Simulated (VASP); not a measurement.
# Mg2O (P42_12) in VASP: single point with PBE

Aim: the single point of Mg2O with PBE.

Program: VASP 6.6.1. These are calculated values, not measurements. Logs are shortened: lines on timing, memory, paths and dates and some standing lists are left out, and cuts for length are marked.

### 1 The cell of the first run

The structure is tetragonal, space group P42_12 (No. 90). The conventional cell has a = 5.595 Å, b = 5.595 Å, c = 3.776 Å, α = 90.00°, β = 90.00°, γ = 90.00°. Mg (site symmetry 2) has 2 O at 2.02 Å within 2.7 Å. O (site symmetry 4) has 4 Mg at 2.02 Å within 2.7 Å.

The cell was generated, and may not be a known phase.

### 2 Single point, PBE

File INCAR:

```
SYSTEM = Mg2O
PREC = Accurate
ENCUT = 600
EDIFF = 1E-6
ISMEAR = 0
SIGMA = 0.2
LREAL = .FALSE.
LASPH = .TRUE.
NELM = 120
ALGO = Normal
ISIF = 2
LWAVE = .FALSE.
LCHARG = .FALSE.
GGA = PE
NBANDS = 19
GGA_COMPAT = .FALSE.
```

File KPOINTS:

```
Automatic mesh
0
G
  4 4 4
  0 0 0
```

File POSCAR:

```
Mg2O
1.0
    5.5948656965      0.0000000000      0.0000000000
    0.0000000000      5.5948656965      0.0000000000
    0.0000000000      0.0000000000      3.7764766714
Mg O
4 2
Direct
    0.3043258524      0.3043258524      0.5000000000
    0.6956741476      0.6956741476      0.5000000000
    0.1956741476      0.8043258524      0.5000000000
    0.8043258524      0.1956741476      0.5000000000
    0.0000000000      0.5000000000      0.5012809550
    0.5000000000      0.0000000000      0.4987190450
```

Potentials or basis: VASP PAW PBE potentials, release 64 (Mg, O).

Launch:

```bash
> cat potpaw_PBE.64/Mg/POTCAR potpaw_PBE.64/O/POTCAR > POTCAR
> mpirun -np 1 vasp_std > vasp.out
```

OUTCAR:

```text
SYSTEM = Mg2O
   PREC = Accurate
   ENCUT = 600
   EDIFF = 1E-6
   ISMEAR = 0
   LREAL = .FALSE.
   LASPH = .TRUE.
   NELM = 120
   ISIF = 2
   GGA = PE

 ion  position               nearest neighbor table
   1  0.304  0.304  0.500-   5 2.02   6 2.02   3 2.86   4 2.86   3 2.86   4 2.86   2 3.10
   2  0.696  0.696  0.500-   5 2.02   6 2.02   3 2.86   4 2.86   4 2.86   3 2.86   1 3.10
   3  0.196  0.804  0.500-   5 2.02   6 2.02   1 2.86   2 2.86   1 2.86   2 2.86   4 3.10
   4  0.804  0.196  0.500-   5 2.02   6 2.02   1 2.86   2 2.86   2 2.86   1 2.86   3 3.10
   5  0.000  0.500  0.501-   1 2.02   2 2.02   3 2.02   4 2.02
   6  0.500  0.000  0.499-   1 2.02   2 2.02   3 2.02   4 2.02

  LATTYP: Found a simple tetragonal cell.
 ALAT       =     5.5948656965
 C/A-ratio  =     0.6749896917

  Lattice vectors:

 A1 = (   5.5948656965,   0.0000000000,   0.0000000000)
 A2 = (   0.0000000000,   5.5948656965,   0.0000000000)
 A3 = (   0.0000000000,   0.0000000000,   3.7764766714)

Analysis of symmetry for initial positions (statically):
=====================================================================
 Subroutine PRICEL returns:
 Original cell was already a primitive cell.

 Routine SETGRP: Setting up the symmetry group for a
 simple tetragonal supercell.

 Subroutine GETGRP returns: Found  8 space group operations
 (whereof  4 operations were pure point group operations)
 out of a pool of 16 trial point group operations.

The static configuration has the point symmetry D_2 .
 The point group associated with its full space group is D_4 .

Analysis of symmetry for dynamics (positions and initial velocities):
=====================================================================
 Subroutine PRICEL returns:
 Original cell was already a primitive cell.

 Routine SETGRP: Setting up the symmetry group for a
 simple tetragonal supercell.

 Subroutine GETGRP returns: Found  8 space group operations
 (whereof  4 operations were pure point group operations)
 out of a pool of 16 trial point group operations.

The dynamic configuration has the point symmetry D_2 .
 The point group associated with its full space group is D_4 .

 Subroutine INISYM returns: Found  8 space group operations
 (whereof  4 operations are pure point group operations),
 and found     1 'primitive' translations

----------------------------------------------------------------------------------------

                                     Primitive cell

  volume of cell :     118.2132

  direct lattice vectors                    reciprocal lattice vectors
     5.594865697  0.000000000  0.000000000     0.178735300  0.000000000  0.000000000
     0.000000000  5.594865697  0.000000000     0.000000000  0.178735300  0.000000000
     0.000000000  0.000000000  3.776476671     0.000000000  0.000000000  0.264797081

  length of vectors
     5.594865697  5.594865697  3.776476671     0.178735300  0.178735300  0.264797081

  position of ions in fractional coordinates (direct lattice)
     0.304325852  0.304325852  0.500000000
     0.695674148  0.695674148  0.500000000
     0.195674148  0.804325852  0.500000000
     0.804325852  0.195674148  0.500000000
     0.000000000  0.500000000  0.501280955
     0.500000000  0.000000000  0.498719045

  ion indices of the primitive-cell ions
   primitive index   ion index
                 1           1
                 2           2
                 3           3
                 4           4
                 5           5
                 6           6

----------------------------------------------------------------------------------------

 KPOINTS: Automatic mesh

Automatic generation of k-mesh.
 Grid dimensions read from file:
 generate k-points for:    4    4    4

 Generating k-lattice:

  Cartesian coordinates                     Fractional coordinates (reciprocal lattice)
     0.044683825  0.000000000  0.000000000     0.250000000  0.000000000  0.000000000
     0.000000000  0.044683825  0.000000000     0.000000000  0.250000000  0.000000000
     0.000000000  0.000000000  0.066199270     0.000000000  0.000000000  0.250000000

  Length of vectors
     0.044683825  0.044683825  0.066199270

  Shift w.r.t. Gamma in fractional coordinates (k-lattice)
     0.000000000  0.000000000  0.000000000

 Subroutine IBZKPT returns following result:
 ===========================================

 Found     18 irreducible k-points:

 Following reciprocal coordinates:
            Coordinates               Weight
  0.000000  0.000000  0.000000      1.000000
  0.250000  0.000000  0.000000      4.000000
  0.500000  0.000000  0.000000      2.000000
  0.250000  0.250000  0.000000      4.000000
  0.500000  0.250000  0.000000      4.000000
  0.500000  0.500000  0.000000      1.000000
[... 10 lines left out ...]
  0.500000  0.250000  0.500000      4.000000
  0.500000  0.500000  0.500000      1.000000
   k-points           NKPTS =     18   k-points in BZ     NKDIM =     18   number of bands    NBANDS=     19
   number of dos      NEDOS =    301   number of ions     NIONS =      6
   total plane-waves  NPLWV =  69120
   dimension x,y,z NGX =    48 NGY =   48 NGZ =   30
   dimension x,y,z NGXF=    96 NGYF=   96 NGZF=   60
   ions per type =               4   2
   NGX,Y,Z   is equivalent  to a cutoff of  14.26, 14.26, 13.21 a.u.
   NGXF,Y,Z  is equivalent  to a cutoff of  28.53, 28.53, 26.41 a.u.
 SYSTEM =  Mg2O
   PREC   = accura    normal or accurate (medium, high low for compatibility)
   ISTART =      0    job   : 0-new  1-cont  2-samecut
   ICHARG =      2    charge: 1-file 2-atom 10-const
   ISPIN  =      1    spin polarized calculation?
   LNONCOLLINEAR =      F non collinear calculations
   LSORBIT =      F    spin-orbit coupling
   LASPH  =      T    aspherical Exc in radial PAW
   ENCUT  =  600.0 eV  44.10 Ry    6.64 a.u.  11.17 11.17  7.54*2*pi/ulx,y,z
   NELM   =    120;   NELMIN=  2; NELMDL= -5     # of ELM steps
   EDIFF  = 0.1E-05   stopping-criterion for ELM
   LREAL  =      F    real-space projection
   EDIFFG = 0.1E-04   stopping-criterion for IOM
   NSW    =      0    number of steps for IOM
   IBRION =     -1    ionic relax: 0-MD 1-quasi-New 2-CG
   NFREE  =      0    steps in history (QN), initial steepest desc. (CG)
   ISIF   =      2    stress and relaxation
   ISYM   =      2    0-nonsym 1-usesym 2-fastsym
   POTIM  = 0.5000    time-step for ionic-motion
   TEBEG  =    0.0;   TEEND  =   0.0 temperature during run
   PSTRESS=    0.0 pullay stress
   NELECT =      20.0000    total number of electrons
   NUPDOWN=      -1.0000    fix difference up-down
   EMIN   =  10.00;   EMAX   =-10.00  energy-range for DOS
   EFERMI =   0.00;   METHOD = LEGACY
   ISMEAR =     0;   SIGMA  =   0.20  broadening in eV -4-tet -1-fermi 0-gaus
   EFERMI_NEDOS =   21; number of points for ismear=-14 and -15
   IALGO  =     38    algorithm
   IMIX   =      4    mixing-type and parameters
     AMIX     =   0.40;   BMIX     =  1.00
     AMIX_MAG =   1.60;   BMIX_MAG =  1.00
  volume/ion in A,a.u.               =      19.70       132.96
  Fermi-wavevector in a.u.,A,eV,Ry     =   0.905446  1.711046 11.154510  0.819833
  Thomas-Fermi vector in A             =   2.029015
   LORBIT       =      0    0 simple, 1 ext, 2 COOP (PROOUT), +10 PAW based schemes
   GGA     = PE    functional components
   LHFCALC =     F    Hartree Fock is set to
   AEXX    =    0.0000 exact exchange contribution
   IVDW    =     0    specifies the selected vdW correction
   LEPSILON=     F    determine dielectric tensor
   LRPA    =     F    only Hartree local field effects (RPA)
 non-spin polarized calculation
 Gauss-broadening in eV      SIGMA  =   0.20
  energy-cutoff  :      600.00
  volume of cell :      118.21
 maximum number of plane-waves:      3972
 NGX is ok and might be reduce to    48

 number of electron      20.0000003 magnetization

 Free energy of the ion-electron system (eV)
  ---------------------------------------------------
  ext. energy  EPLUGINS =         0.00000000
  ---------------------------------------------------
  free energy    TOTEN  =       -23.17183231 eV

  energy without entropy =      -23.12232690  energy(sigma->0) =      -23.14707961

 E-fermi :   2.3235     XC(G=0):  -8.1578

 val. band max:        2.3036385214   @ k =   0.5000   0.2500   0.5000
 cond. band min:       2.3511660682   @ k =   0.5000   0.2500   0.5000
 fundamental gap:      0.0475275469
 Fermi energy:         2.3235348103

 k-point     1 :       0.0000    0.0000    0.0000
  band No.  band energies     occupation
      1     -16.6041      2.00000
      2     -16.4071      2.00000
      3      -3.5309      2.00000
      4      -3.5309      2.00000
      5      -2.6548      2.00000
      6      -2.6548      2.00000
[... 11 lines left out ...]
     18       8.1771      0.00000
     19      10.2276      0.00000

 k-point     2 :       0.2500    0.0000    0.0000
  band No.  band energies     occupation
      1     -16.5747      2.00000
      2     -16.4353      2.00000
      3      -3.5883      2.00000
      4      -3.4106      2.00000
      5      -3.1514      2.00000
      6      -2.7915      2.00000
[... 11 lines left out ...]
     18       8.9687      0.00000
     19       8.9781      0.00000

 k-point     3 :       0.5000    0.0000    0.0000
  band No.  band energies     occupation
      1     -16.5043      2.00000
      2     -16.5043      2.00000
      3      -3.5406      2.00000
      4      -3.5406      2.00000
      5      -3.1091      2.00000
      6      -3.1091      2.00000
[... 11 lines left out ...]
     18       8.8860      0.00000
     19      10.0859      0.00000

 k-point     4 :       0.2500    0.2500    0.0000
  band No.  band energies     occupation
      1     -16.5531      2.00000
      2     -16.4546      2.00000
      3      -3.8423      2.00000
      4      -3.5832      2.00000
      5      -3.0830      2.00000
      6      -2.5914      2.00000
[... 275 lines left out ...]
     18       8.6088      0.00000
     19       9.6033      0.00000

 k-point    17 :       0.5000    0.2500    0.5000
  band No.  band energies     occupation
      1     -16.4525      2.00000
      2     -16.4525      2.00000
      3      -3.4584      2.00000
      4      -3.4584      2.00000
      5      -2.5928      2.00000
      6      -2.5928      2.00000
[... 11 lines left out ...]
     18       8.8174      0.00000
     19       8.9636      0.00000

 k-point    18 :       0.5000    0.5000    0.5000
  band No.  band energies     occupation
      1     -16.4511      2.00000
      2     -16.4511      2.00000
      3      -3.6302      2.00000
      4      -3.6302      2.00000
      5      -2.4366      2.00000
      6      -2.4366      2.00000
[... 11 lines left out ...]
     18       8.9685      0.00000
     19      11.3351      0.00000

------------------------ aborting loop because EDIFF is reached ----------------------------------------

  FORCE on cell =-STRESS in cart. coord.  units (eV):
  Direction    XX          YY          ZZ          XY          YZ          ZX
  --------------------------------------------------------------------------------------
  -------------------------------------------------------------------------------------
  Total       -0.0190572     -0.0190572      0.0135906      0.0000000      0.0000000      0.0000000
  in kB       -0.2582880     -0.2582880      0.1841972      0.0000000      0.0000000      0.0000000
  external PRESSURE =      -0.1107929 kB  Pullay stress =       0.0000000 kB

 VOLUME and BASIS-vectors are now :
 -----------------------------------------------------------------------------
  energy-cutoff  :      600.00
  volume of cell :      118.21
      direct lattice vectors                 reciprocal lattice vectors
     5.594865697  0.000000000  0.000000000     0.178735300  0.000000000  0.000000000
     0.000000000  5.594865697  0.000000000     0.000000000  0.178735300  0.000000000
     0.000000000  0.000000000  3.776476671     0.000000000  0.000000000  0.264797081

 POSITION                                       TOTAL-FORCE (eV/Angst)
 -----------------------------------------------------------------------------------
      1.70266      1.70266      1.88824        -0.020198     -0.020198      0.000000
      3.89220      3.89220      1.88824         0.020198      0.020198      0.000000
      1.09477      4.50010      1.88824         0.020198     -0.020198      0.000000
      4.50010      1.09477      1.88824        -0.020198      0.020198      0.000000
      0.00000      2.79743      1.89308        -0.000000      0.000000     -0.006910
      2.79743      0.00000      1.88340        -0.000000      0.000000      0.006910
 -----------------------------------------------------------------------------------
    total drift:                                0.000000     -0.000000     -0.000000

  FREE ENERGIE OF THE ION-ELECTRON SYSTEM (eV)
  ---------------------------------------------------
  free  energy   TOTEN  =       -23.1718323150 eV

  energy  without entropy=      -23.1223268994  energy(sigma->0) =      -23.14707961
```

It took 48 s on 1 thread of Intel Xeon 8481C, shared host; peak memory 0.25 GiB.

What came out:

| Property | Result |
| --- | --- |
| Free energy | -23.1718 eV |
| Pressure | 0.0 GPa |
| Largest force | 0.029 eV/Å |
| Band gap on the k mesh | zero (bands 10 and 11 overlap by 0.48 eV) |

Forces on the atoms (eV/Å):
```
Mg  -0.020 -0.020  0.000
Mg   0.020  0.020  0.000
Mg   0.020 -0.020  0.000
Mg  -0.020  0.020  0.000
O    0.000  0.000 -0.007
O    0.000  0.000  0.007
```

Caveat: the k points lie up to 0.42 Å⁻¹ apart; semilocal functionals underestimate gaps, and a narrow one can read as zero.

The gap in the log of VASP goes by the Fermi energy; the results here count the filled bands.